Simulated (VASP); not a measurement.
# BAs (F-43m) in VASP: notebook

The runs below take BAs through single point, with r2SCAN.

All numbers are computed with VASP 6.6.1; they aren't measurements. Logs are shortened: lines on timing, memory, paths and dates and some standing lists are left out, and cuts for length are marked.

**1. The cell of the first run**

It takes space group F-43m (No. 216, cubic). The conventional cell has a = 4.784 Å, b = 4.784 Å, c = 4.784 Å, α = 90.00°, β = 90.00°, γ = 90.00°. B (site symmetry -43m) has 4 As at 2.07 Å within 2.7 Å. Within 2.7 Å of As (site symmetry -43m) lie 4 B at 2.07 Å.

**2. Single point, r2SCAN**

POSCAR

```
BAs
1.0
    2.3919171969     -2.3919171969      0.0000000000
    2.3919171969      0.0000000000     -2.3919171969
    4.7838343938      4.7838343938      4.7838343938
B As
3 3
Direct
    1.0000000000      0.0000000000      0.0000000000
    0.3333333333      0.3333333333      0.6666666667
    0.6666666667      0.6666666667      0.3333333333
    0.6666666667      0.6666666667      0.0833333333
    1.0000000000      1.0000000000      0.7500000000
    0.3333333333      0.3333333333      0.4166666667
```

INCAR.step1

```
SYSTEM = BAs
ALGO = Normal
EDIFF = 1E-5
ENCUT = 550
GGA = PE
GGA_COMPAT = .False.
ISMEAR = 0
LASPH = .True.
LCHARG = .False.
LREAL = .False.
LWAVE = .True.
NBANDS = 21
NELM = 120
PREC = Accurate
SIGMA = 0.05
```

INCAR.step2

```
SYSTEM = BAs
ALGO = Normal
EDIFF = 1E-6
ENCUT = 550
GGA_COMPAT = .False.
ISIF = 2
ISMEAR = 0
ISTART = 1
LASPH = .True.
LCHARG = .False.
LMIXTAU = .True.
LREAL = .False.
LWAVE = .False.
METAGGA = R2SCAN
NBANDS = 21
NELM = 120
PREC = Accurate
SIGMA = 0.05
```

KPOINTS

```
k-points
0
Gamma
  9 9 4
  0 0 0
```

Potentials or basis: VASP PAW PBE potentials, release 64 (B, As).

Run with:

```bash
cat potpaw_PBE.64/B/POTCAR potpaw_PBE.64/As/POTCAR > POTCAR
cp INCAR.step1 INCAR
mpirun -np 1 vasp_std > vasp.out
cp INCAR.step2 INCAR
mpirun -np 1 vasp_std > vasp.out
```

OUTCAR:

```text
SYSTEM = BAs
   EDIFF = 1E-6
   ENCUT = 550
   ISIF = 2
   ISMEAR = 0
   ISTART = 1
   LASPH = .True.
   LREAL = .False.
   METAGGA = R2SCAN
   NELM = 120
   PREC = Accurate

 ion  position               nearest neighbor table
   1  0.000  0.000  0.000-   4 2.07   4 2.07   4 2.07   5 2.07
   2  0.333  0.333  0.667-   5 2.07   5 2.07   5 2.07   6 2.07
   3  0.667  0.667  0.333-   6 2.07   6 2.07   4 2.07   6 2.07
   4  0.667  0.667  0.083-   1 2.07   3 2.07   1 2.07   1 2.07
   5  0.000  0.000  0.750-   2 2.07   1 2.07   2 2.07   2 2.07
   6  0.333  0.333  0.417-   2 2.07   3 2.07   3 2.07   3 2.07

  LATTYP: Found a hexagonal cell.
 ALAT       =     3.3826817399
 C/A-ratio  =     2.4494897428

  Lattice vectors:

 A1 = (  -2.3919171969,   0.0000000000,   2.3919171969)
 A2 = (   2.3919171969,  -2.3919171969,   0.0000000000)
 A3 = (   4.7838343938,   4.7838343938,   4.7838343938)

Analysis of symmetry for initial positions (statically):
=====================================================================
 Subroutine PRICEL returns following result:

  LATTYP: Found a face centered cubic cell.
 ALAT       =     4.7838343936

  Lattice vectors:

 A1 = (  -2.3919171969,  -2.3919171967,   0.0000000002)
 A2 = (   0.0000000000,  -2.3919171962,   2.3919171976)
 A3 = (  -2.3919171969,   0.0000000000,   2.3919171969)

   3 primitive cells build up your supercell.

 Routine SETGRP: Setting up the symmetry group for a
 hexagonal supercell.

 Subroutine GETGRP returns: Found  6 space group operations
 (whereof  6 operations were pure point group operations)
 out of a pool of 24 trial point group operations.

The static configuration has the point symmetry C_3v.

Analysis of symmetry for dynamics (positions and initial velocities):
=====================================================================
 Subroutine PRICEL returns following result:

  LATTYP: Found a face centered cubic cell.
 ALAT       =     4.7838343936

  Lattice vectors:

 A1 = (  -2.3919171969,  -2.3919171967,   0.0000000002)
 A2 = (   0.0000000000,  -2.3919171962,   2.3919171976)
 A3 = (  -2.3919171969,   0.0000000000,   2.3919171969)

   3 primitive cells build up your supercell.

 Routine SETGRP: Setting up the symmetry group for a
 hexagonal supercell.

 Subroutine GETGRP returns: Found  6 space group operations
 (whereof  6 operations were pure point group operations)
 out of a pool of 24 trial point group operations.

The dynamic configuration has the point symmetry C_3v.

 Subroutine INISYM returns: Found  6 space group operations
 (whereof  6 operations are pure point group operations),
 and found     3 'primitive' translations

----------------------------------------------------------------------------------------

                                     Primitive cell

  volume of cell :      27.3696

  direct lattice vectors                    reciprocal lattice vectors
    -2.391917197 -2.391917197  0.000000000    -0.209037336 -0.209037337 -0.209037336
     0.000000000 -2.391917196  2.391917198     0.209037337 -0.209037337  0.209037337
    -2.391917197  0.000000000  2.391917197    -0.209037337  0.209037337  0.209037336

  length of vectors
     3.382681740  3.382681740  3.382681740     0.362063288  0.362063288  0.362063288

  position of ions in fractional coordinates (direct lattice)
     0.000000000  0.000000000  0.000000000
     0.750000000  0.750000000  0.750000000

  ion indices of the primitive-cell ions
   primitive index   ion index
                 1           1
                 2           5

----------------------------------------------------------------------------------------

 KPOINTS: k-points

Automatic generation of k-mesh.
 Grid dimensions read from file:
 generate k-points for:    9    9    4

 Generating k-lattice:

  Cartesian coordinates                     Fractional coordinates (reciprocal lattice)
     0.015484247 -0.030968494  0.015484247     0.111111111  0.000000000  0.000000000
     0.015484247  0.015484247 -0.030968494     0.000000000  0.111111111  0.000000000
     0.017419778  0.017419778  0.017419778     0.000000000  0.000000000  0.250000000

  Length of vectors
     0.037928505  0.037928505  0.030171941

  Shift w.r.t. Gamma in fractional coordinates (k-lattice)
     0.000000000  0.000000000  0.000000000

 Subroutine IBZKPT returns following result:
 ===========================================

 Found     43 irreducible k-points:

 Following reciprocal coordinates:
            Coordinates               Weight
  0.000000  0.000000  0.000000      1.000000
  0.111111  0.000000  0.000000      6.000000
  0.222222  0.000000  0.000000      6.000000
  0.333333  0.000000  0.000000      6.000000
  0.444444  0.000000  0.000000      6.000000
  0.222222  0.111111  0.000000      6.000000
[... 16 lines left out ...]
  0.333333  0.111111  0.250000     12.000000
  0.222222  0.333333  0.250000     12.000000
 [... further k-points ...]
   k-points           NKPTS =     43   k-points in BZ     NKDIM =     43   number of bands    NBANDS=     21
   number of dos      NEDOS =    301   number of ions     NIONS =      6
   total plane-waves  NPLWV =  50176
   dimension x,y,z NGX =    28 NGY =   28 NGZ =   64
   dimension x,y,z NGXF=    56 NGYF=   56 NGZF=  128
   ions per type =               3   3
   NGX,Y,Z   is equivalent  to a cutoff of  13.76, 13.76, 12.84 a.u.
   NGXF,Y,Z  is equivalent  to a cutoff of  27.52, 27.52, 25.68 a.u.
 SYSTEM =  BAs
   PREC   = accura    normal or accurate (medium, high low for compatibility)
   ISTART =      1    job   : 0-new  1-cont  2-samecut
   ICHARG =      0    charge: 1-file 2-atom 10-const
   ISPIN  =      1    spin polarized calculation?
   LNONCOLLINEAR =      F non collinear calculations
   LSORBIT =      F    spin-orbit coupling
   LASPH  =      T    aspherical Exc in radial PAW
   ENCUT  =  550.0 eV  40.42 Ry    6.36 a.u.   6.47  6.47 15.84*2*pi/ulx,y,z
   NELM   =    120;   NELMIN=  2; NELMDL=  0     # of ELM steps
   EDIFF  = 0.1E-05   stopping-criterion for ELM
   LREAL  =      F    real-space projection
   EDIFFG = 0.1E-04   stopping-criterion for IOM
   NSW    =      0    number of steps for IOM
   IBRION =     -1    ionic relax: 0-MD 1-quasi-New 2-CG
   NFREE  =      0    steps in history (QN), initial steepest desc. (CG)
   ISIF   =      2    stress and relaxation
   ISYM   =      2    0-nonsym 1-usesym 2-fastsym
   POTIM  = 0.5000    time-step for ionic-motion
   TEBEG  =    0.0;   TEEND  =   0.0 temperature during run
   PSTRESS=    0.0 pullay stress
   NELECT =      24.0000    total number of electrons
   NUPDOWN=      -1.0000    fix difference up-down
   EMIN   =  10.00;   EMAX   =-10.00  energy-range for DOS
   EFERMI =   0.00;   METHOD = LEGACY
   ISMEAR =     0;   SIGMA  =   0.05  broadening in eV -4-tet -1-fermi 0-gaus
   EFERMI_NEDOS =   21; number of points for ismear=-14 and -15
   IALGO  =     38    algorithm
   IMIX   =      4    mixing-type and parameters
     AMIX     =   0.40;   BMIX     =  1.00
     AMIX_MAG =   1.60;   BMIX_MAG =  1.00
  volume/ion in A,a.u.               =      13.68        92.35
  Fermi-wavevector in a.u.,A,eV,Ry     =   1.086464  2.053119 16.060373  1.180404
  Thomas-Fermi vector in A             =   2.222601
   LORBIT       =      0    0 simple, 1 ext, 2 COOP (PROOUT), +10 PAW based schemes
   METAGGA = R2SCAN    functional components
   LHFCALC =     F    Hartree Fock is set to
   AEXX    =    0.0000 exact exchange contribution
   IVDW    =     0    specifies the selected vdW correction
   LEPSILON=     F    determine dielectric tensor
   LRPA    =     F    only Hartree local field effects (RPA)
 non-spin polarized calculation
 Gauss-broadening in eV      SIGMA  =   0.05
  energy-cutoff  :      550.00
  volume of cell :       82.11
 maximum number of plane-waves:      2435
 NGX is ok and might be reduce to    28
   NGX = 13   NGY = 13   NGZ = 31

 number of electron      24.0000000 magnetization

 Free energy of the ion-electron system (eV)
  ---------------------------------------------------
  ext. energy  EPLUGINS =         0.00000000
  ---------------------------------------------------
  free energy    TOTEN  =       -66.76976178 eV

  energy without entropy =      -66.76976178  energy(sigma->0) =      -66.76976178

 E-fermi :   6.2544     XC(G=0): -11.1140

 val. band max:        5.9756005817   @ k =   0.0000   0.0000   0.0000
 cond. band min:       7.4574792553   @ k =   0.3333   0.0000   0.2500
 fundamental gap:      1.4818786735
 Fermi energy:         6.2543938113

 k-point     1 :       0.0000    0.0000    0.0000
  band No.  band energies     occupation
      1     -10.1419      2.00000
      2      -8.3425      2.00000
      3      -8.3425      2.00000
      4      -1.0896      2.00000
      5      -1.0896      2.00000
      6       4.3687      2.00000
[... 13 lines left out ...]
     20      11.0731      0.00000
     21      11.0732      0.00000

 k-point     2 :       0.1111    0.0000    0.0000
  band No.  band energies     occupation
      1      -9.9532      2.00000
      2      -8.1657      2.00000
      3      -8.1623      2.00000
      4      -0.9933      2.00000
      5      -0.9826      2.00000
      6       2.8582      2.00000
[... 13 lines left out ...]
     20      11.5092      0.00000
     21      11.9771      0.00000

 k-point     3 :       0.2222    0.0000    0.0000
  band No.  band energies     occupation
      1      -9.3966      2.00000
      2      -7.6648      2.00000
      3      -7.6299      2.00000
      4      -0.9078      2.00000
      5      -0.8864      2.00000
      6       0.9229      2.00000
[... 13 lines left out ...]
     20      13.0477      0.00000
     21      13.3824      0.00000

 k-point     4 :       0.3333    0.0000    0.0000
  band No.  band energies     occupation
      1      -8.5108      2.00000
      2      -6.9810      2.00000
      3      -6.7954      2.00000
      4      -1.9909      2.00000
      5      -1.6153      2.00000
      6      -0.2104      2.00000
[... 13 lines left out ...]
     20      12.9990      0.00000
     21      13.7210      0.00000

 k-point     5 :       0.4444    0.0000    0.0000
  band No.  band energies     occupation
      1      -7.4316      2.00000
      2      -6.6817      2.00000
      3      -5.8943      2.00000
      4      -2.8562      2.00000
      5      -2.8211      2.00000
      6      -2.0483      2.00000
[... 13 lines left out ...]
     20      12.7953      0.00000
     21      14.2923      0.00000

 k-point     6 :       0.2222    0.1111    0.0000
  band No.  band energies     occupation
      1      -9.5803      2.00000
      2      -7.8156      2.00000
      3      -7.8156      2.00000
      4      -0.8687      2.00000
      5      -0.8687      2.00000
      6       1.7976      2.00000
[... 13 lines left out ...]
     20      12.7338      0.00000
     21      12.7338      0.00000

 k-point     7 :       0.3333    0.1111    0.0000
  band No.  band energies     occupation
      1      -8.8559      2.00000
      2      -7.1955      2.00000
      3      -7.1386      2.00000
      4      -1.3139      2.00000
      5      -1.1772      2.00000
      6       0.6660      2.00000
[... 13 lines left out ...]
     20      12.7131      0.00000
     21      13.5197      0.00000
[... 291 lines left out ...]
      1      -7.4375      2.00000
      2      -6.4015      2.00000
      3      -6.2891      2.00000
      4      -2.6228      2.00000
      5      -2.5379      2.00000
      6      -2.1743      2.00000
[... 13 lines left out ...]
     20      14.4288      0.00000
     21      14.5204      0.00000

 k-point    21 :       0.4444    0.4444    0.2500
  band No.  band energies     occupation
      1      -7.2510      2.00000
      2      -7.0254      2.00000
      3      -5.6762      2.00000
      4      -3.0630      2.00000
      5      -2.9603      2.00000
      6      -1.4824      2.00000
[... 13 lines left out ...]
     20      13.7443      0.00000
     21      14.1795      0.00000

 k-point    22 :       0.2222    0.1111    0.2500
  band No.  band energies     occupation
      1      -9.4627      2.00000
      2      -8.5503      2.00000
      3      -7.0440      2.00000
      4      -2.2264      2.00000
      5       0.6813      2.00000
      6       1.6143      2.00000
[... 13 lines left out ...]
     20      12.4743      0.00000
     21      12.9841      0.00000

 k-point    23 :       0.3333    0.1111    0.2500
  band No.  band energies     occupation
      1      -8.7485      2.00000
      2      -7.8437      2.00000
      3      -6.4755      2.00000
      4      -2.0410      2.00000
      5      -0.1922      2.00000
      6       0.0974      2.00000
[... 13 lines left out ...]
     20      13.3900      0.00000
     21      13.8049      0.00000

 k-point    24 :       0.2222    0.3333    0.2500
  band No.  band energies     occupation
      1      -8.7357      2.00000
      2      -7.8859      2.00000
      3      -6.4199      2.00000
      4      -2.1293      2.00000
      5      -0.8186      2.00000
      6       0.6015      2.00000
[... 13 lines left out ...]
     20      12.7417      0.00000
     21      13.0775      0.00000

 [... further k-points ...]
[... 5 lines left out ...]
  --------------------------------------------------------------------------------------
  -------------------------------------------------------------------------------------
  Total        0.1145580      0.1145580      0.1145580     -0.0034286     -0.0034286     -0.0034286
  in kB        2.2353543      2.2353543      2.2353543     -0.0669027     -0.0669027     -0.0669027
  external PRESSURE =       2.2353543 kB  Pullay stress =       0.0000000 kB

 VOLUME and BASIS-vectors are now :
 -----------------------------------------------------------------------------
  energy-cutoff  :      550.00
  volume of cell :       82.11
      direct lattice vectors                 reciprocal lattice vectors
     2.391917197 -2.391917197  0.000000000     0.139358224 -0.278716449  0.139358224
     2.391917197  0.000000000 -2.391917197     0.139358224  0.139358224 -0.278716449
     4.783834394  4.783834394  4.783834394     0.069679112  0.069679112  0.069679112

 POSITION                                       TOTAL-FORCE (eV/Angst)
 -----------------------------------------------------------------------------------
      0.00000      0.00000      0.00000         0.000338      0.000338      0.000338
      4.78383      2.39192      2.39192         0.000338      0.000338      0.000338
      4.78383     -0.00000     -0.00000         0.000338      0.000338      0.000338
      3.58788     -1.19596     -1.19596        -0.000338     -0.000338     -0.000338
      3.58788      3.58788      3.58788        -0.000338     -0.000338     -0.000338
      3.58788      1.19596      1.19596        -0.000338     -0.000338     -0.000338
 -----------------------------------------------------------------------------------
    total drift:                                0.000055      0.000054      0.000054

  FREE ENERGIE OF THE ION-ELECTRON SYSTEM (eV)
  ---------------------------------------------------
  free  energy   TOTEN  =       -66.7697617779 eV

  energy  without entropy=      -66.7697617779  energy(sigma->0) =      -66.76976178
```

Wall time 2 min (1 thread of Intel Xeon 6975P-C (Granite Rapids), shared host); peak memory 0.26 GiB.

Results:

```
Free energy            : -66.7698 eV
Pressure               : 0.2 GPa
Band gap on the k mesh : 1.48 eV
```

Levels at points of the mesh, in eV from the valence-band top:
```
           k point  band 9  band 10  band 11  band 12  band 13  band 14  band 15  band 16
(0.00, 0.00, 0.00)   -1.61     0.00     0.00     0.00     3.13     3.13     3.44     3.44
(0.00, 0.00, 0.50)   -0.72    -0.72    -0.72    -0.72     2.95     3.57     3.57     4.38
```

Caveat: the PAW data sets were made with another functional, which shifts forces and pressure a little.

**3. Single point, r2SCAN**

POSCAR

```
BAs
1.0
    4.7838343938      0.0000000000      0.0000000000
    0.0000000000      2.3919171969     -2.3919171969
    0.0000000000      7.1757515908      7.1757515908
B As
6 6
Direct
    0.0000000000      0.0000000000      0.3333333333
    0.5000000000      0.5000000000      0.5000000000
    0.0000000000      0.0000000000      0.6666666667
    0.5000000000      0.5000000000      0.8333333333
    0.0000000000      0.0000000000      1.0000000000
    0.5000000000      0.5000000000      0.1666666667
    0.7500000000      0.0000000000      0.5000000000
    0.2500000000      0.5000000000      0.6666666667
    0.7500000000      0.0000000000      0.8333333333
    0.2500000000      0.5000000000      1.0000000000
    0.7500000000      0.0000000000      0.1666666667
    0.2500000000      0.5000000000      0.3333333333
```

INCAR.step1

```
SYSTEM = BAs
ALGO = Normal
EDIFF = 1E-5
ENCUT = 550
GGA = PE
GGA_COMPAT = .FALSE.
ISMEAR = 0
LASPH = .TRUE.
LCHARG = .FALSE.
LREAL = .FALSE.
LWAVE = .TRUE.
NBANDS = 36
NELM = 120
PREC = Accurate
SIGMA = 0.05
```

INCAR.step2

```
SYSTEM = BAs
ALGO = Normal
EDIFF = 1E-6
ENCUT = 550
GGA_COMPAT = .FALSE.
ISIF = 2
ISMEAR = 0
ISTART = 1
LASPH = .TRUE.
LCHARG = .FALSE.
LMIXTAU = .TRUE.
LREAL = .FALSE.
LWAVE = .FALSE.
METAGGA = R2SCAN
NBANDS = 36
NELM = 120
PREC = Accurate
SIGMA = 0.05
```

KPOINTS

```
k-points
0
G
  6 8 3
  0 0 0
```

Potentials or basis: VASP PAW PBE potentials, release 64 (B, As).

Run with:

```bash
cat potpaw_PBE.64/B/POTCAR potpaw_PBE.64/As/POTCAR > POTCAR
cp INCAR.step1 INCAR
mpirun -np 1 vasp_std > vasp.out
cp INCAR.step2 INCAR
mpirun -np 1 vasp_std > vasp.out
```

Wall time 6.9 min (1 thread of Intel Xeon 6975P-C (Granite Rapids), shared host); peak memory 0.43 GiB.

It converged, with:

```
Free energy            : -133.5389 eV
Pressure               : 0.2 GPa
Band gap on the k mesh : 1.38 eV
```

Levels at points of the mesh, in eV from the valence-band top:
| k point | band 21 | band 22 | band 23 | band 24 | band 25 | band 26 | band 27 | band 28 |
| --- | --- | --- | --- | --- | --- | --- | --- | --- |
| (0.00, 0.00, 0.00) | -0.95 | 0.00 | 0.00 | 0.00 | 1.62 | 1.70 | 2.74 | 2.74 |
| (0.50, 0.00, 0.00) | -2.20 | -2.20 | -2.20 | -2.20 | 1.85 | 1.85 | 3.48 | 3.48 |
| (0.00, 0.50, 0.00) | -4.33 | -4.33 | -2.08 | -2.08 | 2.17 | 2.17 | 2.17 | 2.17 |
| (0.50, 0.50, 0.00) | -1.93 | -1.93 | -1.93 | -1.93 | 2.95 | 2.95 | 4.71 | 4.71 |

Caveat: the PAW data sets were made with another functional, which shifts forces and pressure a little. r2SCAN opens gaps a little over a GGA but as a rule still falls short of measured ones.
